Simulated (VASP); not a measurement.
# Zn2CdSe3 (P3m1) in VASP: notebook, part 2 of 2

VASP 6.6.1. Earlier steps stand in the parts before.

**3. Single point, PBE**

The input, INCAR:

```
SYSTEM = Zn2CdSe3
ALGO     = Normal         ! electronic algorithm
EDIFF    = 1E-6           ! SCF threshold, eV
ENCUT    = 500            ! plane-wave cutoff, eV
GGA      = PE             ! functional
GGA_COMPAT= .FALSE.      
ISIF     = 2              ! what is computed and relaxed
ISMEAR   = 0              ! smearing method
LASPH    = .TRUE.         ! aspherical terms in the spheres
LCHARG   = .TRUE.         ! write CHGCAR
LELF     = .TRUE.         ! ELF
LREAL    = .FALSE.        ! projectors in reciprocal space
LVHAR    = .TRUE.       
LWAVE    = .FALSE.        ! write WAVECAR
NBANDS   = 36             ! bands
NELM     = 120            ! most SCF steps
PREC     = Accurate       ! precision mode
SIGMA    = 0.1            ! smearing width, eV
```

The input, KPOINTS:

```
k-points
0
G
  6 6 2
  0 0 0
```

The input, POSCAR:

```
Zn2CdSe3
1.0
    4.1935119280      0.0000000000      0.0000000000
   -2.0967559640      3.6316878607      0.0000000000
    0.0000000000      0.0000000000     10.1480565886
Zn Cd Se
2 1 3
Direct
    0.3333333333      0.6666666667      0.3404207055
    0.6666666667      0.3333333333      0.6578367391
    0.0000000000      0.0000000000      0.0030317632
    0.0000000000      0.0000000000      0.2652713688
    0.6666666667      0.3333333333      0.9000524588
    0.3333333333      0.6666666667      0.5833869645
```

Potentials or basis: VASP PAW PBE potentials, release 64 (Zn, Cd, Se).

The run is started by

```console
$ cat potpaw_PBE.64/Zn/POTCAR potpaw_PBE.64/Cd/POTCAR potpaw_PBE.64/Se/POTCAR > POTCAR
$ mpirun -np 1 vasp_std > vasp.out
```

OUTCAR:

```text
SYSTEM = Zn2CdSe3
   EDIFF = 1E-6
   ENCUT = 500
   GGA = PE
   ISIF = 2
   ISMEAR = 0
   LASPH = .TRUE.
   LREAL = .FALSE.
   NELM = 120
   PREC = Accurate

 ion  position               nearest neighbor table
   1  0.333  0.667  0.340-   6 2.47   4 2.54   4 2.54   4 2.54
   2  0.667  0.333  0.658-   5 2.46   6 2.54   6 2.54   6 2.54
   3  0.000  0.000  0.003-   5 2.64   5 2.64   5 2.64   4 2.66
   4  0.000  0.000  0.265-   1 2.54   1 2.54   1 2.54   3 2.66
   5  0.667  0.333  0.900-   2 2.46   3 2.64   3 2.64   3 2.64
   6  0.333  0.667  0.583-   1 2.47   2 2.54   2 2.54   2 2.54

  LATTYP: Found a hexagonal cell.
 ALAT       =     4.1935119280
 C/A-ratio  =     2.4199422257

  Lattice vectors:

 A1 = (   4.1935119280,   0.0000000000,   0.0000000000)
 A2 = (  -2.0967559640,   3.6316878607,   0.0000000000)
 A3 = (   0.0000000000,   0.0000000000,  10.1480565886)

Analysis of symmetry for initial positions (statically):
=====================================================================
 Subroutine PRICEL returns:
 Original cell was already a primitive cell.

 Routine SETGRP: Setting up the symmetry group for a
 hexagonal supercell.

 Subroutine GETGRP returns: Found  6 space group operations
 (whereof  6 operations were pure point group operations)
 out of a pool of 24 trial point group operations.

The static configuration has the point symmetry C_3v.

Analysis of symmetry for dynamics (positions and initial velocities):
=====================================================================
 Subroutine PRICEL returns:
 Original cell was already a primitive cell.

 Routine SETGRP: Setting up the symmetry group for a
 hexagonal supercell.

 Subroutine GETGRP returns: Found  6 space group operations
 (whereof  6 operations were pure point group operations)
 out of a pool of 24 trial point group operations.

The dynamic configuration has the point symmetry C_3v.

 Subroutine INISYM returns: Found  6 space group operations
 (whereof  6 operations are pure point group operations),
 and found     1 'primitive' translations

----------------------------------------------------------------------------------------

                                     Primitive cell

  volume of cell :     154.5501

  direct lattice vectors                    reciprocal lattice vectors
     4.193511928  0.000000000  0.000000000     0.238463612  0.137677030  0.000000000
    -2.096755964  3.631687861  0.000000000     0.000000000  0.275354061  0.000000000
     0.000000000  0.000000000 10.148056589     0.000000000  0.000000000  0.098541035

  length of vectors
     4.193511928  4.193511928 10.148056589     0.275354061  0.275354061  0.098541035

  position of ions in fractional coordinates (direct lattice)
     0.333333333  0.666666667  0.340420706
     0.666666667  0.333333333  0.657836739
     0.000000000  0.000000000  0.003031763
     0.000000000  0.000000000  0.265271369
     0.666666667  0.333333333  0.900052459
     0.333333333  0.666666667  0.583386965

  ion indices of the primitive-cell ions
   primitive index   ion index
                 1           1
                 2           2
                 3           3
                 4           4
                 5           5
                 6           6

[... 33 lines left out ...]
  0.333333  0.166667  0.000000     12.000000
  0.333333  0.333333  0.000000      2.000000
  0.000000  0.000000  0.500000      1.000000
  0.166667 -0.000000  0.500000      6.000000
  0.333333 -0.000000  0.500000      6.000000
  0.500000  0.000000  0.500000      3.000000
  0.166667  0.166667  0.500000      6.000000
  0.333333  0.166667  0.500000     12.000000
  0.333333  0.333333  0.500000      2.000000
   k-points           NKPTS =     14   k-points in BZ     NKDIM =     14   number of bands    NBANDS=     36
   number of dos      NEDOS =    301   number of ions     NIONS =      6
   total plane-waves  NPLWV =  81920
   dimension x,y,z NGX =    32 NGY =   32 NGZ =   80
   dimension x,y,z NGXF=    64 NGYF=   64 NGZF=  160
   ions per type =               2   1   3
   NGX,Y,Z   is equivalent  to a cutoff of  12.69, 12.69, 13.11 a.u.
   NGXF,Y,Z  is equivalent  to a cutoff of  25.37, 25.37, 26.21 a.u.
 SYSTEM =  Zn2CdSe3
   PREC   = accura    normal or accurate (medium, high low for compatibility)
   ISTART =      0    job   : 0-new  1-cont  2-samecut
   ICHARG =      2    charge: 1-file 2-atom 10-const
   ISPIN  =      1    spin polarized calculation?
   LNONCOLLINEAR =      F non collinear calculations
   LSORBIT =      F    spin-orbit coupling
   LASPH  =      T    aspherical Exc in radial PAW
   ENCUT  =  500.0 eV  36.75 Ry    6.06 a.u.   7.65  7.65 18.50*2*pi/ulx,y,z
   NELM   =    120;   NELMIN=  2; NELMDL= -5     # of ELM steps
   EDIFF  = 0.1E-05   stopping-criterion for ELM
   LREAL  =      F    real-space projection
   EDIFFG = 0.1E-04   stopping-criterion for IOM
   NSW    =      0    number of steps for IOM
   IBRION =     -1    ionic relax: 0-MD 1-quasi-New 2-CG
   NFREE  =      0    steps in history (QN), initial steepest desc. (CG)
   ISIF   =      2    stress and relaxation
   ISYM   =      2    0-nonsym 1-usesym 2-fastsym
   POTIM  = 0.5000    time-step for ionic-motion
   TEBEG  =    0.0;   TEEND  =   0.0 temperature during run
   PSTRESS=    0.0 pullay stress
   NELECT =      54.0000    total number of electrons
   NUPDOWN=      -1.0000    fix difference up-down
   EMIN   =  10.00;   EMAX   =-10.00  energy-range for DOS
   EFERMI =   0.00;   METHOD = LEGACY
   ISMEAR =     0;   SIGMA  =   0.10  broadening in eV -4-tet -1-fermi 0-gaus
   EFERMI_NEDOS =   21; number of points for ismear=-14 and -15
   IALGO  =     38    algorithm
   IMIX   =      4    mixing-type and parameters
     AMIX     =   0.40;   BMIX     =  1.00
     AMIX_MAG =   1.60;   BMIX_MAG =  1.00
  volume/ion in A,a.u.               =      25.76       173.83
  Fermi-wavevector in a.u.,A,eV,Ry     =   1.153054  2.178956 18.089403  1.329534
  Thomas-Fermi vector in A             =   2.289701
   LORBIT       =      0    0 simple, 1 ext, 2 COOP (PROOUT), +10 PAW based schemes
   GGA     = PE    functional components
   LHFCALC =     F    Hartree Fock is set to
   AEXX    =    0.0000 exact exchange contribution
   IVDW    =     0    specifies the selected vdW correction
   LEPSILON=     F    determine dielectric tensor
   LRPA    =     F    only Hartree local field effects (RPA)
 non-spin polarized calculation
 Gauss-broadening in eV      SIGMA  =   0.10
  energy-cutoff  :      500.00
  volume of cell :      154.55
 maximum number of plane-waves:      3955
 NGX is ok and might be reduce to    32

 number of electron      54.0000010 magnetization

 Free energy of the ion-electron system (eV)
  ---------------------------------------------------
  ext. energy  EPLUGINS =         0.00000000
  ---------------------------------------------------
  free energy    TOTEN  =       -17.41623528 eV

  energy without entropy =      -17.41623528  energy(sigma->0) =      -17.41623528

 E-fermi :   1.4114     XC(G=0):  -8.9469

 val. band max:        1.0448157119   @ k =   0.0000   0.0000   0.0000
 cond. band min:       1.7689545730   @ k =   0.0000   0.0000   0.0000
 fundamental gap:      0.7241388611
 Fermi energy:         1.4114078772

 k-point     1 :       0.0000    0.0000    0.0000
  band No.  band energies     occupation
      1     -11.7833      2.00000
      2     -11.3629      2.00000
      3     -11.2201      2.00000
      4      -6.7821      2.00000
      5      -6.7821      2.00000
      6      -6.6571      2.00000
[... 535 lines left out ...]
     35       7.6059      0.00000
     36       8.1059      0.00000

------------------------ aborting loop because EDIFF is reached ----------------------------------------

  FORCE on cell =-STRESS in cart. coord.  units (eV):
  Direction    XX          YY          ZZ          XY          YZ          ZX
  --------------------------------------------------------------------------------------
  -------------------------------------------------------------------------------------
  Total       -0.6325858     -0.6325858      0.7219780      0.0000000      0.0000000      0.0000000
  in kB       -6.5578390     -6.5578390      7.4845428      0.0000000      0.0000000      0.0000000
  external PRESSURE =      -1.8770451 kB  Pullay stress =       0.0000000 kB

 VOLUME and BASIS-vectors are now :
 -----------------------------------------------------------------------------
  energy-cutoff  :      500.00
  volume of cell :      154.55
      direct lattice vectors                 reciprocal lattice vectors
     4.193511928  0.000000000  0.000000000     0.238463612  0.137677030  0.000000000
    -2.096755964  3.631687861  0.000000000     0.000000000  0.275354061  0.000000000
     0.000000000  0.000000000 10.148056589     0.000000000  0.000000000  0.098541035

 POSITION                                       TOTAL-FORCE (eV/Angst)
 -----------------------------------------------------------------------------------
     -0.00000      2.42113      3.45461        -0.000000     -0.000000     -0.055142
      2.09676      1.21056      6.67576        -0.000000      0.000000     -0.053953
      0.00000      0.00000      0.03077         0.000000      0.000000     -0.022789
      0.00000      0.00000      2.69199        -0.000000      0.000000      0.010810
      2.09676      1.21056      9.13378        -0.000000      0.000000      0.062070
     -0.00000      2.42113      5.92024         0.000000     -0.000000      0.059004
 -----------------------------------------------------------------------------------
    total drift:                               -0.000000     -0.000001     -0.000064

  FREE ENERGIE OF THE ION-ELECTRON SYSTEM (eV)
  ---------------------------------------------------
  free  energy   TOTEN  =       -17.4162352799 eV

  energy  without entropy=      -17.4162352755  energy(sigma->0) =      -17.41623528
```

It took 78 s on 1 thread of Intel Xeon 8481C, shared host; peak memory 0.3 GiB.

Results:

* Free energy: -17.4162 eV
* Pressure: -0.2 GPa
* Largest force: 0.062 eV/Å
* Band gap on the k mesh: 0.72 eV

Forces on the atoms (eV/Å):
```
Zn   0.000  0.000 -0.055
Zn   0.000  0.000 -0.054
Cd   0.000  0.000 -0.023
Se   0.000  0.000  0.011
Se   0.000  0.000  0.062
Se   0.000  0.000  0.059
```

Stress tensor (GPa, compression positive):
```
-0.66  0.00  0.00
 0.00 -0.66  0.00
 0.00  0.00  0.75
```

Caveat: semilocal functionals underestimate gaps, and a narrow one can read as zero.
